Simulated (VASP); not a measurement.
# Sr3Cl2 (R-3c) in VASP: a series of runs, part 2 of 3

VASP 6.6.1.

## Step 4: Relaxation of cell and atoms, PBE

INCAR

```
ALGO     = Normal         # electronic algorithm
EDIFF    = 1E-6           # SCF threshold, eV
EDIFFG   = -0.04          # ionic threshold
ENCUT    = 600            # plane-wave cutoff, eV
GGA      = PE             # functional
IBRION   = 2              # ionic algorithm
ISIF     = 3              # what is computed and relaxed
ISMEAR   = 0              # smearing method
LASPH    = T              # aspherical terms in the spheres
LCHARG   = F              # write CHGCAR
LREAL    = F              # projectors in reciprocal space
LWAVE    = F              # write WAVECAR
NELM     = 80             # most SCF steps
NSW      = 90             # ionic steps
PREC     = Accurate       # precision mode
SIGMA    = 0.1            # smearing width, eV
```

KPOINTS

```
k-points
0
Gamma
  3 3 3
```

POSCAR

```
Sr3Cl2
1.0
    3.6416943531      2.1025332150      6.6284305980
   -3.6416943531      2.1025332150      6.6284305980
    0.0000000000     -4.2050664302      6.6284305980
Sr Cl
6 4
Direct
    0.0562500000      0.4437500000      0.7500000000
    0.7500000000      0.0562500000      0.4437500000
    0.4437500000      0.7500000000      0.0562500000
    0.9437500000      0.5562500000      0.2500000000
    0.2500000000      0.9437500000      0.5562500000
    0.5562500000      0.2500000000      0.9437500000
    0.8521800000      0.8521800000      0.8521800000
    0.6478200000      0.6478200000      0.6478200000
    0.1478200000      0.1478200000      0.1478200000
    0.3521800000      0.3521800000      0.3521800000
```

Potentials or basis: VASP PAW PBE potentials, release 64 (Sr_sv, Cl).

Command:

```
> cat potpaw_PBE.64/Sr_sv/POTCAR potpaw_PBE.64/Cl/POTCAR > POTCAR
> mpirun -np 1 vasp_std > vasp.out
```

OUTCAR:

```text
EDIFF = 1E-6
   EDIFFG = -0.04
   ENCUT = 600
   GGA = PE
   IBRION = 2
   ISIF = 3
   ISMEAR = 0
   LASPH = T
   LREAL = F
   NELM = 80
   NSW = 90
   PREC = Accurate

 ion  position               nearest neighbor table
   1  0.056  0.444  0.750-   9 2.84  10 2.84   7 3.02   8 3.02   2 3.86   3 3.86   4 4.01   4 4.01
                             5 4.17   6 4.17   6 4.17   5 4.17   2 4.39   3 4.39   3 4.39   2 4.39
   2  0.750  0.056  0.444-   9 2.84  10 2.84   8 3.02   7 3.02   3 3.86   1 3.86   5 4.01   5 4.01
                             4 4.17   4 4.17   6 4.17   6 4.17   1 4.39   3 4.39   3 4.39   1 4.39
   3  0.444  0.750  0.056-  10 2.84   9 2.84   7 3.02   8 3.02   2 3.86   1 3.86   6 4.01   6 4.01
                             4 4.17   4 4.17   5 4.17   5 4.17   1 4.39   2 4.39   2 4.39   1 4.39
   4  0.944  0.556  0.250-   7 2.84   8 2.84   9 3.02  10 3.02   6 3.86   5 3.86   1 4.01   1 4.01
                             2 4.17   3 4.17   2 4.17   3 4.17   5 4.39   6 4.39   6 4.39   5 4.39
   5  0.250  0.944  0.556-   7 2.84   8 2.84  10 3.02   9 3.02   6 3.86   4 3.86   2 4.01   2 4.01
                             1 4.17   1 4.17   3 4.17   3 4.17   4 4.39   6 4.39   6 4.39   4 4.39
   6  0.556  0.250  0.944-   8 2.84   7 2.84   9 3.02  10 3.02   5 3.86   4 3.86   3 4.01   3 4.01
                             1 4.17   1 4.17   2 4.17   2 4.17   4 4.39   5 4.39   5 4.39   4 4.39
   7  0.852  0.852  0.852-   5 2.84   6 2.84   4 2.84   3 3.02   1 3.02   2 3.02
   8  0.648  0.648  0.648-   6 2.84   5 2.84   4 2.84   2 3.02   1 3.02   3 3.02
   9  0.148  0.148  0.148-   2 2.84   3 2.84   1 2.84   6 3.02   4 3.02   5 3.02
  10  0.352  0.352  0.352-   3 2.84   2 2.84   1 2.84   5 3.02   4 3.02   6 3.02

  LATTYP: Found a trigonal (rhomboedric) cell.
 ALAT       =     7.8497564213
 COS(alpha) =     0.5695481095

  Lattice vectors:

 A1 = (   3.6416943531,   2.1025332150,   6.6284305980)
 A2 = (  -3.6416943531,   2.1025332150,   6.6284305980)
 A3 = (   0.0000000000,  -4.2050664302,   6.6284305980)

Analysis of symmetry for initial positions (statically):
=====================================================================
 Subroutine PRICEL returns:
 Original cell was already a primitive cell.

 Routine SETGRP: Setting up the symmetry group for a
 trigonal (rhombohedral) supercell.

 Subroutine GETGRP returns: Found 12 space group operations
 (whereof  6 operations were pure point group operations)
 out of a pool of 12 trial point group operations.

The static configuration has the point symmetry S_6 .
 The point group associated with its full space group is D_3d.

Analysis of symmetry for dynamics (positions and initial velocities):
=====================================================================
 Subroutine PRICEL returns:
 Original cell was already a primitive cell.

 Routine SETGRP: Setting up the symmetry group for a
 trigonal (rhombohedral) supercell.

 Subroutine GETGRP returns: Found 12 space group operations
 (whereof  6 operations were pure point group operations)
 out of a pool of 12 trial point group operations.

The dynamic configuration has the point symmetry S_6 .
 The point group associated with its full space group is D_3d.

 Subroutine INISYM returns: Found 12 space group operations
 (whereof  6 operations are pure point group operations),
 and found     1 'primitive' translations

----------------------------------------------------------------------------------------

                                     Primitive cell

  volume of cell :     304.5147

  direct lattice vectors                    reciprocal lattice vectors
     3.641694353  2.102533215  6.628430598     0.137298727  0.079269457  0.050288425
    -3.641694353  2.102533215  6.628430598    -0.137298727  0.079269457  0.050288425
[... 67 lines left out ...]
   dimension x,y,z NGX =    64 NGY =   64 NGZ =   64
   dimension x,y,z NGXF=   128 NGYF=  128 NGZF=  128
   ions per type =               6   4
   NGX,Y,Z   is equivalent  to a cutoff of  13.55, 13.55, 13.55 a.u.
   NGXF,Y,Z  is equivalent  to a cutoff of  27.11, 27.11, 27.11 a.u.
 SYSTEM =  unknown system
   PREC   = accura    normal or accurate (medium, high low for compatibility)
   ISTART =      0    job   : 0-new  1-cont  2-samecut
   ICHARG =      2    charge: 1-file 2-atom 10-const
   ISPIN  =      1    spin polarized calculation?
   LNONCOLLINEAR =      F non collinear calculations
   LSORBIT =      F    spin-orbit coupling
   LASPH  =      T    aspherical Exc in radial PAW
   ENCUT  =  600.0 eV  44.10 Ry    6.64 a.u.  15.68 15.68 15.68*2*pi/ulx,y,z
   NELM   =     80;   NELMIN=  2; NELMDL= -5     # of ELM steps
   EDIFF  = 0.1E-05   stopping-criterion for ELM
   LREAL  =      F    real-space projection
   EDIFFG = -.4E-01   stopping-criterion for IOM
   NSW    =     90    number of steps for IOM
   IBRION =      2    ionic relax: 0-MD 1-quasi-New 2-CG
   NFREE  =      1    steps in history (QN), initial steepest desc. (CG)
   ISIF   =      3    stress and relaxation
   ISYM   =      2    0-nonsym 1-usesym 2-fastsym
   POTIM  = 0.5000    time-step for ionic-motion
   TEBEG  =    0.0;   TEEND  =   0.0 temperature during run
   PSTRESS=    0.0 pullay stress
   NELECT =      88.0000    total number of electrons
   NUPDOWN=      -1.0000    fix difference up-down
   EMIN   =  10.00;   EMAX   =-10.00  energy-range for DOS
   EFERMI =   0.00;   METHOD = LEGACY
   ISMEAR =     0;   SIGMA  =   0.10  broadening in eV -4-tet -1-fermi 0-gaus
   EFERMI_NEDOS =   21; number of points for ismear=-14 and -15
   IALGO  =     38    algorithm
   IMIX   =      4    mixing-type and parameters
     AMIX     =   0.40;   BMIX     =  1.00
     AMIX_MAG =   1.60;   BMIX_MAG =  1.00
  volume/ion in A,a.u.               =      30.45       205.50
  Fermi-wavevector in a.u.,A,eV,Ry     =   1.082346  2.045338 15.938868  1.171474
  Thomas-Fermi vector in A             =   2.218386
   LORBIT       =      0    0 simple, 1 ext, 2 COOP (PROOUT), +10 PAW based schemes
   GGA     = PE    functional components
   LHFCALC =     F    Hartree Fock is set to
   AEXX    =    0.0000 exact exchange contribution
   IVDW    =     0    specifies the selected vdW correction
   LEPSILON=     F    determine dielectric tensor
   LRPA    =     F    only Hartree local field effects (RPA)
 conjugate gradient relaxation of ions
 non-spin polarized calculation
 Gauss-broadening in eV      SIGMA  =   0.10
  energy-cutoff  :      600.00
  volume of cell :      304.51
 maximum number of plane-waves:     10185
   NGX = 31   NGY = 31   NGZ = 31

--------------------------------------- Ionic step        1  -------------------------------------------

 number of electron      88.0000000 magnetization

 Free energy of the ion-electron system (eV)
  ---------------------------------------------------
  ext. energy  EPLUGINS =         0.00000000
  ---------------------------------------------------
  free energy    TOTEN  =       -27.86988462 eV

  energy without entropy =      -27.78185496  energy(sigma->0) =      -27.82586979

------------------------ aborting loop because EDIFF is reached ----------------------------------------

  FORCE on cell =-STRESS in cart. coord.  units (eV):
  Direction    XX          YY          ZZ          XY          YZ          ZX
  --------------------------------------------------------------------------------------
  -------------------------------------------------------------------------------------
  Total       10.8235317     10.8235317      7.3685573      0.0000000     -0.0000000      0.0000000
  in kB       56.9470528     56.9470528     38.7690115      0.0000000     -0.0000000      0.0000000
  external PRESSURE =      50.8877057 kB  Pullay stress =       0.0000000 kB
[... 113 lines left out ...]
  FREE ENERGIE OF THE ION-ELECTRON SYSTEM (eV)
  ---------------------------------------------------
  free  energy   TOTEN  =       -29.1131530176 eV

  energy  without entropy=      -29.0191520333  energy(sigma->0) =      -29.06615253

[... ionic steps 4 to 12 ...]

--------------------------------------- Ionic step       13  -------------------------------------------

 number of electron      87.9999999 magnetization

------------------------ aborting loop because EDIFF is reached ----------------------------------------
[... 83 lines left out ...]
--------------------------------------- Ionic step       15  -------------------------------------------

 number of electron      88.0000002 magnetization

 Free energy of the ion-electron system (eV)
  ---------------------------------------------------
  ext. energy  EPLUGINS =         0.00000000
  ---------------------------------------------------
  free energy    TOTEN  =       -29.92806073 eV

  energy without entropy =      -29.84393746  energy(sigma->0) =      -29.88599910

 E-fermi :   3.3776     XC(G=0):  -8.1610

 val. band max:        3.3770068203   @ k =  -0.3333   0.3333   0.0000
 cond. band min:       3.4080689801   @ k =   0.3333   0.3333   0.3333
 fundamental gap:      0.0310621597
 Fermi energy:         3.3776275100

 k-point     1 :       0.0000    0.0000    0.0000
  band No.  band energies     occupation
      1     -33.4145      2.00000
      2     -33.4032      2.00000
      3     -33.4013      2.00000
      4     -33.4013      2.00000
      5     -33.4011      2.00000
      6     -33.4011      2.00000
[... 356 lines left out ...]
  FREE ENERGIE OF THE ION-ELECTRON SYSTEM (eV)
  ---------------------------------------------------
  free  energy   TOTEN  =       -29.9280607345 eV

  energy  without entropy=      -29.8439374623  energy(sigma->0) =      -29.88599910

 reached required accuracy - stopping structural energy minimisation
```

Run time: 21 min. Hardware: 1 thread of AMD EPYC 9R45 (Zen 5), shared host; peak memory 0.62 GiB.

Results:

```
Free energy                           : -29.9281 eV
Relaxed volume                        : 35.83 Å³/atom
Relaxed cell                          : a = 8.366 Å, b = 8.366 Å, c = 8.366 Å, α = 54.23°, β = 54.23°, γ = 54.23°
Space group after relaxing (to 0.1 Å) : R-3c (No. 167)
Energy gained by relaxing             : 205.8 meV/atom
Ionic steps                           : 15
Pressure after relaxing               : 0.0 GPa
Largest force after relaxing          : 0.021 eV/Å
Band gap on the k mesh                : zero (bands 44 and 45 overlap by 0.17 eV)
```

Forces on the atoms (eV/Å):
```
Sr  -0.021  0.000  0.000
Sr   0.010 -0.018  0.000
Sr   0.010  0.018  0.000
Sr   0.021  0.000  0.000
Sr  -0.010  0.018  0.000
Sr  -0.010 -0.018  0.000
Cl   0.000  0.000  0.004
Cl   0.000  0.000 -0.004
Cl   0.000  0.000 -0.004
Cl   0.000  0.000  0.004
```

The path:
```tsv
step	energy change (eV)	largest force (eV/Å)	pressure (GPa)	volume (Å³)
1	0.0000	1.0626	5.09	304.51
2	-1.0824	0.7590	1.04	349.13
3	-1.2433	0.5930	-0.80	383.68
4	-1.2464	0.6134	-0.59	378.86
5	-1.3979	0.5787	-0.54	375.63
6	-1.7480	0.4053	-0.26	366.00
7	-1.7687	0.4165	0.87	346.95
8	-1.8927	0.1463	0.15	357.19
9	-1.8987	0.1033	0.28	354.98
10	-2.0167	0.0304	-0.04	359.41
11	-2.0441	0.0815	-0.25	362.92
12	-2.0443	0.0766	-0.23	362.65
13	-2.0548	0.0368	0.20	354.55
14	-2.0554	0.0437	0.12	356.00
15	-2.0582	0.0209	-0.01	358.30
```

Final structure:
```
CELL_PARAMETERS angstrom
3.81298 2.20143 7.11428
-3.81298 2.20143 7.11428
0.00000 -4.40285 7.11428
ATOMIC_POSITIONS crystal
Sr 0.09031 0.40969 0.75000
Sr 0.75000 0.09031 0.40969
Sr 0.40969 0.75000 0.09031
Sr 0.90969 0.59031 0.25000
Sr 0.25000 0.90969 0.59031
Sr 0.59031 0.25000 0.90969
Cl 0.83063 0.83063 0.83063
Cl 0.66937 0.66937 0.66937
Cl 0.16937 0.16937 0.16937
Cl 0.33063 0.33063 0.33063
```

Levels at points of the mesh, in eV from the Fermi level:
```tsv
k point	band 39	band 40	band 41	band 42	band 43	band 44	band 45	band 46	band 47	band 48
(0.00, 0.00, 0.00)	-5.59	-5.50	-2.35	0.06	0.06	0.10	0.35	0.82	0.82	0.92
```

Caveat: the volume moved by over 15 % at a fixed basis, so the end points are rough.

[end of part 2 of 3]

The gap in the log of VASP goes by the Fermi energy; the results here count the filled bands.